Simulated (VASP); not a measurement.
# Fe3N (P6_322) in VASP: further runs, part 2 of 2

VASP 6.6.1. The steps go on from the part before.

## Step 3: Single point, LDA

File INCAR:

```
SYSTEM = Fe3N
ALGO = Normal
EDIFF = 1E-6
ENCUT = 600
GGA_COMPAT = .FALSE.
ISIF = 2
ISMEAR = 0
LASPH = .TRUE.
LCHARG = .TRUE.
LELF = .TRUE.
LREAL = .FALSE.
LVHAR = .TRUE.
LWAVE = .FALSE.
NBANDS = 39
NELM = 120
PREC = Accurate
SIGMA = 0.05
```

File KPOINTS:

```
k-points
0
G
  5 5 5
  0 0 0
```

File POSCAR:

```
Fe3N
1.0
    4.7160018200      0.0000000000      0.0000000000
   -2.3580009100      4.0841773800      0.0000000000
    0.0000000000      0.0000000000      4.3940000000
Fe N
6 2
Direct
    0.0000000000      0.6665500000      0.0000000000
    0.3334500000      0.3334500000      0.0000000000
    0.6665500000      0.0000000000      0.0000000000
    0.3334500000      0.0000000000      0.5000000000
    0.6665500000      0.6665500000      0.5000000000
    0.0000000000      0.3334500000      0.5000000000
    0.3333333300      0.6666666700      0.2500000000
    0.6666666700      0.3333333300      0.7500000000
```

Potentials or basis: VASP PAW LDA potentials, release 64 (Fe, N).

On the command line:

```console
$ cat potpaw_LDA.64/Fe/POTCAR potpaw_LDA.64/N/POTCAR > POTCAR
$ mpirun -np 1 vasp_std > vasp.out
```

OUTCAR:

```text
SYSTEM = Fe3N
   EDIFF = 1E-6
   ENCUT = 600
   ISIF = 2
   ISMEAR = 0
   LASPH = .TRUE.
   LREAL = .FALSE.
   NELM = 120
   PREC = Accurate

 ion  position               nearest neighbor table
   1  0.000  0.667  0.000-   7 1.92   8 1.92   6 2.70   6 2.70   4 2.70   4 2.70   5 2.70   5 2.70
                             3 2.72   3 2.72   2 2.72   2 2.72   2 2.72   3 2.72
   2  0.333  0.333  0.000-   7 1.92   8 1.92   5 2.70   5 2.70   4 2.70   4 2.70   6 2.70   6 2.70
                             3 2.72   3 2.72   1 2.72   1 2.72   1 2.72   3 2.72
   3  0.667  0.000  0.000-   8 1.92   7 1.92   4 2.70   4 2.70   6 2.70   5 2.70   5 2.70   6 2.70
                             1 2.72   2 2.72   2 2.72   1 2.72   1 2.72   2 2.72
   4  0.333  0.000  0.500-   7 1.92   8 1.92   3 2.70   3 2.70   1 2.70   1 2.70   2 2.70   2 2.70
                             5 2.72   6 2.72   6 2.72   5 2.72   6 2.72   5 2.72
   5  0.667  0.667  0.500-   8 1.92   7 1.92   2 2.70   2 2.70   3 2.70   3 2.70   1 2.70   1 2.70
                             4 2.72   4 2.72   6 2.72   6 2.72   6 2.72   4 2.72
   6  0.000  0.333  0.500-   8 1.92   7 1.92   1 2.70   1 2.70   3 2.70   3 2.70   2 2.70   2 2.70
                             4 2.72   4 2.72   5 2.72   5 2.72   5 2.72   4 2.72
   7  0.333  0.667  0.250-   4 1.92   1 1.92   3 1.92   6 1.92   2 1.92   5 1.92
   8  0.667  0.333  0.750-   3 1.92   6 1.92   4 1.92   1 1.92   5 1.92   2 1.92

[... 823 lines left out ...]
     38       7.8330      0.00000
     39       8.8183      0.00000

------------------------ aborting loop because EDIFF is reached ----------------------------------------

  FORCE on cell =-STRESS in cart. coord.  units (eV):
  Direction    XX          YY          ZZ          XY          YZ          ZX
  --------------------------------------------------------------------------------------
  -------------------------------------------------------------------------------------
  Total      -21.1343027    -21.1343027    -18.1977537     -0.0000000      0.0000000      0.0000000
  in kB     -400.0920242   -400.0920241   -344.5004181     -0.0000000      0.0000000      0.0000000
  external PRESSURE =    -381.5614888 kB  Pullay stress =       0.0000000 kB

 VOLUME and BASIS-vectors are now :
 -----------------------------------------------------------------------------
  energy-cutoff  :      600.00
  volume of cell :       84.63
      direct lattice vectors                 reciprocal lattice vectors
     4.716001820  0.000000000  0.000000000     0.212044023  0.122423674  0.000000000
    -2.358000910  4.084177380  0.000000000     0.000000000  0.244847348  0.000000000
     0.000000000  0.000000000  4.394000000     0.000000000  0.000000000  0.227583068

 POSITION                                       TOTAL-FORCE (eV/Angst)
 -----------------------------------------------------------------------------------
     -1.57173      2.72231      0.00000         0.090862     -0.157377     -0.000000
      0.78628      1.36187      0.00000         0.090862      0.157377      0.000000
      3.14345      0.00000      0.00000        -0.181724      0.000000      0.000000
      1.57255      0.00000      2.19700         0.181724      0.000000     -0.000000
      1.57173      2.72231      2.19700        -0.090862     -0.157377     -0.000000
     -0.78628      1.36187      2.19700        -0.090862      0.157377      0.000000
     -0.00000      2.72278      1.09850         0.000000      0.000000     -0.000000
      2.35800      1.36139      3.29550         0.000000      0.000000     -0.000000
 -----------------------------------------------------------------------------------
    total drift:                               -0.000013      0.000006     -0.000003

  FREE ENERGIE OF THE ION-ELECTRON SYSTEM (eV)
  ---------------------------------------------------
  free  energy   TOTEN  =       -73.2363547450 eV

  energy  without entropy=      -73.2078482265  energy(sigma->0) =      -73.22210149
```

stdout:

```text
POSCAR found type information on POSCAR FeN
 POSCAR found :  2 types and       8 ions
 scaLAPACK will be used
 LDA part: xc-table for (Slater(with rela. corr.)+CA(PZ))
 , standard interpolation
 POSCAR, INCAR and KPOINTS ok, starting setup
 FFT: planning ... GRIDC
 FFT: planning ... GRID_SOFT
 FFT: planning ... GRID
 WAVECAR not read
 entering main loop
```

Wall time 2 min (1 thread of Intel Xeon 8259CL, shared host); peak memory 0.21 GiB.

What came out:

```yaml
Free_energy: -73.2364 eV
Pressure: -38.2 GPa
Largest_force: 0.182 eV/Å
Band_gap_on_the_k_mesh: zero (bands 29 and 30 overlap by 0.07 eV)
```

Forces on the atoms (eV/Å):
```
Fe   0.091 -0.157  0.000
Fe   0.091  0.157  0.000
Fe  -0.182  0.000  0.000
Fe   0.182  0.000  0.000
Fe  -0.091 -0.157  0.000
Fe  -0.091  0.157  0.000
N    0.000  0.000  0.000
N    0.000  0.000  0.000
```

Stress tensor (GPa, compression positive):
```
-40.01   0.00   0.00
  0.00 -40.01   0.00
  0.00   0.00 -34.45
```

Caveat: the stress differs along the axes, from -40 to -34 GPa; the run has no spin polarisation. Spin polarisation is off, so any magnetic state and its effect on volume and gap are missing.

## Step 4: Single point, LDA

File INCAR:

```
  ALGO = Normal
  EDIFF = 1E-6
  ENCUT = 600
  GGA = CA
  GGA_COMPAT = F
  ISIF = 2
  ISMEAR = 0
  LASPH = T
  LCHARG = F
  LREAL = F
  LWAVE = F
  NBANDS = 39
  NELM = 120
  PREC = Accurate
  SIGMA = 0.05
```

File KPOINTS:

```
k-points
0
Gamma
  5 5 5
```

POSCAR is that of step 3.

On the command line:

```console
$ cat potpaw_LDA.64/Fe/POTCAR potpaw_LDA.64/N/POTCAR > POTCAR
$ mpirun -np 1 vasp_std > vasp.out
```

Wall time 1.8 min (1 thread of Intel Xeon 8259CL, shared host); peak memory 0.21 GiB.

The run converged. Its results:

```yaml
Free_energy: -73.2364 eV
Pressure: -38.2 GPa
Largest_force: 0.182 eV/Å
Band_gap_on_the_k_mesh: zero (bands 29 and 30 overlap by 0.07 eV)
```

Forces in eV/Å, atoms in the order of the input:
```
Fe   0.091 -0.157  0.000
Fe   0.091  0.157  0.000
Fe  -0.182  0.000  0.000
Fe   0.182  0.000  0.000
Fe  -0.091 -0.157  0.000
Fe  -0.091  0.157  0.000
N    0.000  0.000  0.000
N    0.000  0.000  0.000
```

Stress tensor (GPa, compression positive):
```
-40.01   0.00   0.00
  0.00 -40.01   0.00
  0.00   0.00 -34.45
```

Levels at points of the mesh, in eV from the Fermi level:
```csv
k point,band 27,band 28,band 29,band 30,band 31,band 32
"(0.00, 0.00, 0.00)",-0.22,0.00,0.00,0.12,0.12,0.17
```

Caveat: the stress differs along the axes, from -40 to -34 GPa; the run has no spin polarisation. With open d or f shells a metallic result of LDA can be an artefact of self-interaction; +U or a hybrid may open a gap.
